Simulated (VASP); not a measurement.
Set up this calculation in VASP 6.6.1, as the native input.

| Quantity | Value |
| --- | --- |
| Task | single point |
| Functional | LDA |
| Potentials or basis | VASP PAW LDA potentials, release 64 (Cu) |
| Cutoff | 600 eV |
| k mesh | 20 × 20 × 20 |
| Occupations | fermi-dirac, width 0.15 eV |
| Spin | no spin polarisation |
| Dipole correction | no |
| Further INCAR settings | ALGO = Normal; EDIFF = 1e-06; NBANDS = 12 |

The structure of Cu lies in POSCAR:

```
Cu
1.0
    0.0000000000      1.7058604443      1.7058604443
    1.7058604443      0.0000000000      1.7058604443
    1.7058604443      1.7058604443      0.0000000000
Cu
1
Direct
    0.0000000000      0.0000000000      0.0000000000
```

One way to write it, as run:

INCAR

```
SYSTEM = Cu
  PREC = Accurate
  ENCUT = 600
  EDIFF = 1E-6
  ISMEAR = -1
  SIGMA = 0.15
  LREAL = .FALSE.
  LASPH = .TRUE.
  NELM = 120
  ALGO = Normal
  ISIF = 2
  LWAVE = .FALSE.
  LCHARG = .FALSE.
  NBANDS = 12
  GGA_COMPAT = .FALSE.
```

KPOINTS

```
Automatic mesh
0
G
  20 20 20
  0 0 0
```

Potentials or basis: VASP PAW LDA potentials, release 64 (Cu).

Command:

```sh
$ cat potpaw_LDA.64/Cu/POTCAR > POTCAR
$ mpirun -np 1 vasp_std > vasp.out
```

Results of the run:

```yaml
Pressure: 23.0 GPa
Band_gap_on_the_k_mesh: zero (an odd number of electrons rules out a gap without spin polarisation)
```

Caveat: the cell stands under pressure.

Wall time 26 s on 1 thread of Intel Xeon 8481C (shared host), peak memory 0.14 GiB.
